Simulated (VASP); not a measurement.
# SrCl2 (Fm-3m) in VASP: further runs

SrCl2 is run at these levels: r2SCAN, PBE, HSE06, PBE0; tasks: single point.

Everything below comes from runs of VASP 6.6.1. Logs are shortened: lines on timing, memory, paths and dates and some standing lists are left out, and cuts for length are marked.

## (1) The cell of the first run

The structure is cubic, space group Fm-3m (No. 225). Conventional cell: a = 6.995 Å, b = 6.995 Å, c = 6.995 Å, α = 90.00°, β = 90.00°, γ = 90.00°. Sr (site symmetry m-3m) has 8 Cl at 3.03 Å within 4.0 Å. Within 4.0 Å of Cl (site symmetry -43m) lie 4 Sr at 3.03 Å and 6 Cl at 3.50 Å.

## (2) Single point, r2SCAN

The input, POSCAR:

```
SrCl2
1.0
    0.0000000000      3.4976593332      3.4976593332
    3.4976593332      0.0000000000      3.4976593332
    3.4976593332      3.4976593332      0.0000000000
Sr Cl
1 2
Direct
    0.0000000000      0.0000000000      0.0000000000
    0.7500000000      0.7500000000      0.7500000000
    0.2500000000      0.2500000000      0.2500000000
```

The input, INCAR.step1:

```
ALGO = Normal
EDIFF = 1E-4
ENCUT = 520
GGA = PE
ISMEAR = 0
LASPH = T
LCHARG = F
LREAL = F
LWAVE = T
NBANDS = 19
NELM = 100
PREC = Accurate
SIGMA = 0.01
```

The input, INCAR.step2:

```
ALGO = Normal
EDIFF = 1E-6
ENCUT = 520
ISIF = 2
ISMEAR = 0
ISTART = 1
LASPH = T
LCHARG = F
LMIXTAU = T
LREAL = F
LWAVE = F
METAGGA = R2SCAN
NBANDS = 19
NELM = 100
PREC = Accurate
SIGMA = 0.01
```

The input, KPOINTS:

```
k-points
0
Gamma
  4 4 4
```

Potentials or basis: VASP PAW PBE potentials, release 64 (Sr_sv, Cl).

The run is started by

```
> cat potpaw_PBE.64/Sr_sv/POTCAR potpaw_PBE.64/Cl/POTCAR > POTCAR
> cp INCAR.step1 INCAR
> mpirun -np 1 vasp_std > vasp.out
> cp INCAR.step2 INCAR
> mpirun -np 1 vasp_std > vasp.out
```

OUTCAR:

```text
EDIFF = 1E-6
   ENCUT = 520
   ISIF = 2
   ISMEAR = 0
   ISTART = 1
   LASPH = T
   LREAL = F
   METAGGA = R2SCAN
   NELM = 100
   PREC = Accurate

 ion  position               nearest neighbor table
   1  0.000  0.000  0.000-   2 3.03   3 3.03   2 3.03   2 3.03   2 3.03   3 3.03   3 3.03   3 3.03

   2  0.750  0.750  0.750-   1 3.03   1 3.03   1 3.03   1 3.03
   3  0.250  0.250  0.250-   1 3.03   1 3.03   1 3.03   1 3.03

  LATTYP: Found a face centered cubic cell.
 ALAT       =     6.9953186664

  Lattice vectors:

 A1 = (   0.0000000000,   3.4976593332,   3.4976593332)
 A2 = (   3.4976593332,   0.0000000000,   3.4976593332)
 A3 = (   3.4976593332,   3.4976593332,   0.0000000000)

Analysis of symmetry for initial positions (statically):
=====================================================================
 Subroutine PRICEL returns:
 Original cell was already a primitive cell.

 Routine SETGRP: Setting up the symmetry group for a
 face centered cubic supercell.

 Subroutine GETGRP returns: Found 48 space group operations
 (whereof 48 operations were pure point group operations)
 out of a pool of 48 trial point group operations.

The static configuration has the point symmetry O_h .

Analysis of symmetry for dynamics (positions and initial velocities):
=====================================================================
 Subroutine PRICEL returns:
 Original cell was already a primitive cell.

 Routine SETGRP: Setting up the symmetry group for a
 face centered cubic supercell.

 Subroutine GETGRP returns: Found 48 space group operations
 (whereof 48 operations were pure point group operations)
 out of a pool of 48 trial point group operations.

The dynamic configuration has the point symmetry O_h .

 Subroutine INISYM returns: Found 48 space group operations
 (whereof 48 operations are pure point group operations),
 and found     1 'primitive' translations

----------------------------------------------------------------------------------------

                                     Primitive cell

  volume of cell :      85.5781

  direct lattice vectors                    reciprocal lattice vectors
     0.000000000  3.497659333  3.497659333    -0.142952744  0.142952744  0.142952744
     3.497659333  0.000000000  3.497659333     0.142952744 -0.142952744  0.142952744
     3.497659333  3.497659333  0.000000000     0.142952744  0.142952744 -0.142952744

  length of vectors
     4.946437266  4.946437266  4.946437266     0.247601416  0.247601416  0.247601416

  position of ions in fractional coordinates (direct lattice)
     0.000000000  0.000000000  0.000000000
     0.750000000  0.750000000  0.750000000
     0.250000000  0.250000000  0.250000000

  ion indices of the primitive-cell ions
   primitive index   ion index
                 1           1
                 2           2
                 3           3

----------------------------------------------------------------------------------------

 KPOINTS: k-points

Automatic generation of k-mesh.
 Grid dimensions read from file:
 generate k-points for:    4    4    4

 Generating k-lattice:

  Cartesian coordinates                     Fractional coordinates (reciprocal lattice)
    -0.035738186  0.035738186  0.035738186     0.250000000  0.000000000  0.000000000
     0.035738186 -0.035738186  0.035738186     0.000000000  0.250000000  0.000000000
     0.035738186  0.035738186 -0.035738186     0.000000000  0.000000000  0.250000000

  Length of vectors
     0.061900354  0.061900354  0.061900354

  Shift w.r.t. Gamma in fractional coordinates (k-lattice)
     0.000000000  0.000000000  0.000000000

 Subroutine IBZKPT returns following result:
 ===========================================

 Found      8 irreducible k-points:

 Following reciprocal coordinates:
            Coordinates               Weight
  0.000000  0.000000  0.000000      1.000000
  0.250000  0.000000  0.000000      8.000000
  0.500000  0.000000  0.000000      4.000000
  0.250000  0.250000  0.000000      6.000000
  0.500000  0.250000  0.000000     24.000000
 -0.250000  0.250000  0.000000     12.000000
  0.500000  0.500000  0.000000      3.000000
 -0.250000  0.500000  0.250000      6.000000
   k-points           NKPTS =      8   k-points in BZ     NKDIM =      8   number of bands    NBANDS=     19
   number of dos      NEDOS =    301   number of ions     NIONS =      3
   total plane-waves  NPLWV =  64000
   dimension x,y,z NGX =    40 NGY =   40 NGZ =   40
   dimension x,y,z NGXF=    80 NGYF=   80 NGZF=   80
   ions per type =               1   2
   NGX,Y,Z   is equivalent  to a cutoff of  13.44, 13.44, 13.44 a.u.
   NGXF,Y,Z  is equivalent  to a cutoff of  26.89, 26.89, 26.89 a.u.
 SYSTEM =  unknown system
   PREC   = accura    normal or accurate (medium, high low for compatibility)
   ISTART =      1    job   : 0-new  1-cont  2-samecut
   ICHARG =      0    charge: 1-file 2-atom 10-const
   ISPIN  =      1    spin polarized calculation?
   LNONCOLLINEAR =      F non collinear calculations
   LSORBIT =      F    spin-orbit coupling
   LASPH  =      T    aspherical Exc in radial PAW
   ENCUT  =  520.0 eV  38.22 Ry    6.18 a.u.   9.20  9.20  9.20*2*pi/ulx,y,z
   NELM   =    100;   NELMIN=  2; NELMDL=  0     # of ELM steps
   EDIFF  = 0.1E-05   stopping-criterion for ELM
   LREAL  =      F    real-space projection
   EDIFFG = 0.1E-04   stopping-criterion for IOM
   NSW    =      0    number of steps for IOM
   IBRION =     -1    ionic relax: 0-MD 1-quasi-New 2-CG
   NFREE  =      0    steps in history (QN), initial steepest desc. (CG)
   ISIF   =      2    stress and relaxation
   ISYM   =      2    0-nonsym 1-usesym 2-fastsym
   POTIM  = 0.5000    time-step for ionic-motion
   TEBEG  =    0.0;   TEEND  =   0.0 temperature during run
   PSTRESS=    0.0 pullay stress
   NELECT =      24.0000    total number of electrons
   NUPDOWN=      -1.0000    fix difference up-down
   EMIN   =  10.00;   EMAX   =-10.00  energy-range for DOS
   EFERMI =   0.00;   METHOD = LEGACY
   ISMEAR =     0;   SIGMA  =   0.01  broadening in eV -4-tet -1-fermi 0-gaus
   EFERMI_NEDOS =   21; number of points for ismear=-14 and -15
   IALGO  =     38    algorithm
   IMIX   =      4    mixing-type and parameters
     AMIX     =   0.40;   BMIX     =  1.00
     AMIX_MAG =   1.60;   BMIX_MAG =  1.00
  volume/ion in A,a.u.               =      28.53       192.50
  Fermi-wavevector in a.u.,A,eV,Ry     =   1.071580  2.024992 15.623334  1.148283
  Thomas-Fermi vector in A             =   2.207324
   LORBIT       =      0    0 simple, 1 ext, 2 COOP (PROOUT), +10 PAW based schemes
   METAGGA = R2SCAN    functional components
   LHFCALC =     F    Hartree Fock is set to
   AEXX    =    0.0000 exact exchange contribution
   IVDW    =     0    specifies the selected vdW correction
   LEPSILON=     F    determine dielectric tensor
   LRPA    =     F    only Hartree local field effects (RPA)
 non-spin polarized calculation
 Gauss-broadening in eV      SIGMA  =   0.01
  energy-cutoff  :      520.00
  volume of cell :       85.58
 maximum number of plane-waves:      2332
 NGX is ok and might be reduce to    40
   NGX = 19   NGY = 19   NGZ = 19

 number of electron      24.0000002 magnetization

 Free energy of the ion-electron system (eV)
  ---------------------------------------------------
  ext. energy  EPLUGINS =         0.00000000
  ---------------------------------------------------
  free energy    TOTEN  =       -35.69698385 eV

  energy without entropy =      -35.69698385  energy(sigma->0) =      -35.69698385

 E-fermi :  -0.1364     XC(G=0):  -8.7306

 val. band max:       -0.2731394991   @ k =   0.5000   0.5000   0.0000
 cond. band min:       5.6638174676   @ k =   0.0000   0.0000   0.0000
 fundamental gap:      5.9369569667
 Fermi energy:        -0.1364282301

 k-point     1 :       0.0000    0.0000    0.0000
  band No.  band energies     occupation
      1     -34.2498      2.00000
      2     -15.6163      2.00000
      3     -15.6163      2.00000
      4     -15.6163      2.00000
      5     -14.1355      2.00000
      6     -13.2772      2.00000
[... 11 lines left out ...]
     18       9.3377      0.00000
     19       9.7473      0.00000

 k-point     2 :       0.2500    0.0000    0.0000
  band No.  band energies     occupation
      1     -34.2482      2.00000
      2     -15.7873      2.00000
      3     -15.6229      2.00000
      4     -15.6229      2.00000
      5     -13.8515      2.00000
      6     -13.3767      2.00000
[... 11 lines left out ...]
     18       9.0256      0.00000
     19       9.9827      0.00000

 k-point     3 :       0.5000    0.0000    0.0000
  band No.  band energies     occupation
      1     -34.2466      2.00000
      2     -15.9129      2.00000
      3     -15.6295      2.00000
      4     -15.6295      2.00000
      5     -13.7330      2.00000
      6     -13.3441      2.00000
[... 11 lines left out ...]
     18       9.0342      0.00000
     19       9.3298      0.00000

 k-point     4 :       0.2500    0.2500    0.0000
  band No.  band energies     occupation
      1     -34.2477      2.00000
      2     -15.8275      2.00000
      3     -15.6320      2.00000
      4     -15.6320      2.00000
      5     -13.7282      2.00000
      6     -13.4356      2.00000
[... 11 lines left out ...]
     18       8.9098      0.00000
     19       9.5105      0.00000

 k-point     5 :       0.5000    0.2500    0.0000
  band No.  band energies     occupation
      1     -34.2461      2.00000
      2     -15.8916      2.00000
      3     -15.7100      2.00000
      4     -15.6386      2.00000
      5     -13.5654      2.00000
      6     -13.4285      2.00000
[... 11 lines left out ...]
     18       9.3529      0.00000
     19      10.0543      0.00000

 k-point     6 :      -0.2500    0.2500    0.0000
  band No.  band energies     occupation
      1     -34.2466      2.00000
      2     -15.8353      2.00000
      3     -15.7298      2.00000
      4     -15.6296      2.00000
      5     -13.6004      2.00000
      6     -13.4492      2.00000
[... 11 lines left out ...]
     18       9.0383      0.00000
     19      10.1779      0.00000

 k-point     7 :       0.5000    0.5000    0.0000
  band No.  band energies     occupation
      1     -34.2456      2.00000
      2     -15.9798      2.00000
      3     -15.6477      2.00000
      4     -15.6477      2.00000
      5     -13.5836      2.00000
      6     -13.3613      2.00000
[... 11 lines left out ...]
     18       9.1041      0.00000
     19      10.4691      0.00000

 k-point     8 :      -0.2500    0.5000    0.2500
  band No.  band energies     occupation
      1     -34.2456      2.00000
      2     -15.8240      2.00000
      3     -15.8240      2.00000
      4     -15.6480      2.00000
      5     -13.4624      2.00000
      6     -13.4624      2.00000
[... 11 lines left out ...]
     18      10.0465      0.00000
     19      10.7794      0.00000

------------------------ aborting loop because EDIFF is reached ----------------------------------------

  FORCE on cell =-STRESS in cart. coord.  units (eV):
  Direction    XX          YY          ZZ          XY          YZ          ZX
  --------------------------------------------------------------------------------------
  -------------------------------------------------------------------------------------
  Total        0.0122946      0.0122946      0.0122946      0.0000000      0.0000000     -0.0000000
  in kB        0.2301781      0.2301781      0.2301781      0.0000000      0.0000000     -0.0000000
  external PRESSURE =       0.2301781 kB  Pullay stress =       0.0000000 kB

 VOLUME and BASIS-vectors are now :
 -----------------------------------------------------------------------------
  energy-cutoff  :      520.00
  volume of cell :       85.58
      direct lattice vectors                 reciprocal lattice vectors
     0.000000000  3.497659333  3.497659333    -0.142952744  0.142952744  0.142952744
     3.497659333  0.000000000  3.497659333     0.142952744 -0.142952744  0.142952744
     3.497659333  3.497659333  0.000000000     0.142952744  0.142952744 -0.142952744

 POSITION                                       TOTAL-FORCE (eV/Angst)
 -----------------------------------------------------------------------------------
      0.00000      0.00000      0.00000        -0.000000     -0.000000     -0.000000
      5.24649      5.24649      5.24649        -0.000000     -0.000000     -0.000000
      1.74883      1.74883      1.74883         0.000000      0.000000      0.000000
 -----------------------------------------------------------------------------------
    total drift:                               -0.000000     -0.000000      0.000000

  FREE ENERGIE OF THE ION-ELECTRON SYSTEM (eV)
  ---------------------------------------------------
  free  energy   TOTEN  =       -35.6969838524 eV

  energy  without entropy=      -35.6969838524  energy(sigma->0) =      -35.69698385
```

Run time: 63 s. Hardware: 1 thread of Intel Xeon Platinum 8375C at 2.90GHz (Ice Lake), shared host; peak memory 0.25 GiB.

What came out:

- Free energy: -35.6970 eV
- Pressure: 0.0 GPa
- Band gap on the k mesh: 5.94 eV (least direct gap 5.99 eV)

Caveat: the PAW data sets were made with another functional, which shifts forces and pressure a little.

## (3) Single point, PBE

The input, INCAR:

```
ALGO = Normal ; EDIFF = 1E-6
ENCUT = 520 ; GGA = PE
ISIF = 2 ; ISMEAR = 0
LASPH = T ; LCHARG = F
LREAL = F ; LWAVE = F
NBANDS = 19 ; NELM = 80
PREC = Accurate ; SIGMA = 0.01
```

The input, KPOINTS:

```
k-points
0
Gamma
  6 6 6
```

POSCAR is that of step 2.

Potentials or basis: VASP PAW PBE potentials, release 64 (Sr_sv, Cl).

The run is started by

```
> cat potpaw_PBE.64/Sr_sv/POTCAR potpaw_PBE.64/Cl/POTCAR > POTCAR
> mpirun -np 1 vasp_std > vasp.out
```

Wall time 33 s (1 thread of Intel Xeon Platinum 8375C at 2.90GHz (Ice Lake), shared host); peak memory 0.23 GiB.

Results (log left out):

- Free energy: -12.7865 eV
- Pressure: 0.8 GPa
- Band gap on the k mesh: 5.31 eV (least direct gap 5.51 eV)

Levels at points of the mesh, in eV from the valence-band top:
```csv
k point,band 10,band 11,band 12,band 13,band 14,band 15
"(0.00, 0.00, 0.00)",-0.33,-0.33,-0.33,5.31,6.10,6.10
"(0.50, 0.00, 0.00)",-1.30,-1.04,-1.04,6.70,6.70,7.48
"(0.50, 0.50, 0.00)",-0.40,-0.40,0.00,5.51,7.02,7.58
```

## (4) Single point, HSE06

POSCAR is that of step 3.

The input, INCAR.step1:

```
SYSTEM = SrCl2
ALGO     = Normal         ! electronic algorithm
EDIFF    = 1E-5           ! SCF threshold, eV
ENCUT    = 520            ! plane-wave cutoff, eV
GGA      = PE             ! functional
ISIF     = 2              ! what is computed and relaxed
ISMEAR   = 0              ! smearing method
LASPH    = .TRUE.         ! aspherical terms in the spheres
LCHARG   = .FALSE.        ! write CHGCAR
LREAL    = .FALSE.        ! projectors in reciprocal space
LWAVE    = .TRUE.         ! write WAVECAR
NBANDS   = 19             ! bands
NELM     = 60             ! most SCF steps
PREC     = Accurate       ! precision mode
SIGMA    = 0.01           ! smearing width, eV
```

The input, INCAR.step2:

```
SYSTEM = SrCl2
ALGO     = Normal         ! electronic algorithm
EDIFF    = 1E-7           ! SCF threshold, eV
ENCUT    = 520            ! plane-wave cutoff, eV
GGA      = PE             ! functional
HFSCREEN = 0.2079         ! screening, 1/A
ISIF     = 2              ! what is computed and relaxed
ISMEAR   = 0              ! smearing method
ISTART   = 1            
LASPH    = .TRUE.         ! aspherical terms in the spheres
LCHARG   = .FALSE.        ! write CHGCAR
LHFCALC  = .TRUE.         ! exact exchange
LREAL    = .FALSE.        ! projectors in reciprocal space
LWAVE    = .FALSE.        ! write WAVECAR
NBANDS   = 19             ! bands
NELM     = 60             ! most SCF steps
PREC     = Accurate       ! precision mode
PRECFOCK = Normal       
SIGMA    = 0.01           ! smearing width, eV
```

The input, KPOINTS:

```
k-points
0
G
  4 4 4
  0 0 0
```

The run is started by

```
> cat potpaw_PBE.64/Sr_sv/POTCAR potpaw_PBE.64/Cl/POTCAR > POTCAR
> cp INCAR.step1 INCAR
> mpirun -np 1 vasp_std > vasp.out
> cp INCAR.step2 INCAR
> mpirun -np 1 vasp_std > vasp.out
```

Run time: 20 min. Hardware: 1 thread of Intel Xeon Platinum 8375C at 2.90GHz (Ice Lake), shared host; peak memory 0.35 GiB.

It converged, with:

| Property | Result |
| --- | --- |
| Free energy | -14.8130 eV |
| Pressure | 0.3 GPa |
| Band gap on the k mesh | 6.58 eV (least direct gap 6.82 eV) |

Levels at points of the mesh, in eV from the valence-band top:
```tsv
k point	band 8	band 9	band 10	band 11	band 12	band 13	band 14	band 15	band 16	band 17
(0.00, 0.00, 0.00)	-2.25	-2.25	-0.36	-0.36	-0.36	6.58	7.52	7.52	10.36	10.36
(0.50, 0.00, 0.00)	-1.64	-1.57	-1.39	-1.12	-1.12	8.18	8.18	9.05	9.10	10.21
(0.50, 0.50, 0.00)	-2.02	-2.02	-0.41	-0.41	0.00	6.82	8.53	9.18	9.57	9.57
```

Caveat: the PAW data sets were made with another functional, which shifts forces and pressure a little. A k mesh can miss the band edges.

## (5) Single point, PBE0

POSCAR is that of step 4.

The input, INCAR.step1:

```
SYSTEM = SrCl2
  ALGO = Normal
  EDIFF = 1E-5
  ENCUT = 520
  GGA = PE
  ISIF = 2
  ISMEAR = 0
  LASPH = .True.
  LREAL = .False.
  LWAVE = .True.
  NBANDS = 19
  NELM = 60
  PREC = Accurate
  SIGMA = 0.01
```

The input, INCAR.step2:

```
SYSTEM = SrCl2
  AEXX = 0.25
  ALGO = Normal
  EDIFF = 1E-6
  ENCUT = 520
  GGA = PE
  ISIF = 2
  ISMEAR = 0
  ISTART = 1
  LASPH = .True.
  LCHARG = .True.
  LELF = .True.
  LHFCALC = .True.
  LREAL = .False.
  LVHAR = .True.
  LWAVE = .False.
  NBANDS = 19
  NELM = 60
  PREC = Accurate
  PRECFOCK = Normal
  SIGMA = 0.01
```

The input, KPOINTS:

```
k-points
0
Gamma
  4 4 4
  0 0 0
```

The run is started by

```
> cat potpaw_PBE.64/Sr_sv/POTCAR potpaw_PBE.64/Cl/POTCAR > POTCAR
> cp INCAR.step1 INCAR
> mpirun -np 1 vasp_std > vasp.out
> cp INCAR.step2 INCAR
> mpirun -np 1 vasp_std > vasp.out
```

Wall time 14 min (1 thread of Intel Xeon Platinum 8375C at 2.90GHz (Ice Lake), shared host); peak memory 0.26 GiB.

Results (log left out):

```yaml
Free_energy: -15.5333 eV
Pressure: 0.1 GPa
Band_gap_on_the_k_mesh: 7.32 eV (least direct gap 7.58 eV)
```

Levels at points of the mesh, in eV from the valence-band top:
| k point | band 10 | band 11 | band 12 | band 13 | band 14 | band 15 |
| --- | --- | --- | --- | --- | --- | --- |
| (0.00, 0.00, 0.00) | -0.37 | -0.37 | -0.37 | 7.32 | 8.29 | 8.29 |
| (0.50, 0.00, 0.00) | -1.41 | -1.14 | -1.14 | 8.96 | 8.96 | 9.83 |
| (0.50, 0.50, 0.00) | -0.42 | -0.42 | 0.00 | 7.58 | 9.30 | 9.96 |

Caveat: the PAW data sets were made with another functional, which shifts forces and pressure a little. A k mesh can miss the band edges.

## (6) Summary

```csv
level,k mesh,grid for exact exchange (PRECFOCK),share of exact exchange,screening parameter,gap on the mesh (eV),pressure (GPa)
r2SCAN,4 × 4 × 4,-,-,-,5.94,0.0
PBE,6 × 6 × 6,-,-,-,5.31,0.8
HSE06,4 × 4 × 4,Normal,0.25,0.2079 1/Å,6.58,0.3
PBE0,4 × 4 × 4,Normal,0.25,-,7.32,0.1
```

Alike in all rows: task single point; potentials or basis VASP PAW PBE potentials, release 64 (Sr_sv, Cl); no spin polarisation; cell as given; cutoff (eV) 520; smearing gaussian 0.01 eV.

On the cell as given the gap runs from 5.31 eV (PBE) to 7.32 eV (PBE0); the meshes differ, which moves gaps too. The pressure there spans 0.0 GPa (r2SCAN) to 0.8 GPa (PBE); a positive pressure means that this level wants a larger cell, a negative one a smaller.

Caveats: the PAW data sets were made with another functional, which shifts forces and pressure a little (at least some runs).

Total energies depend on the potentials used, so only differences within one code and one set of settings carry meaning.
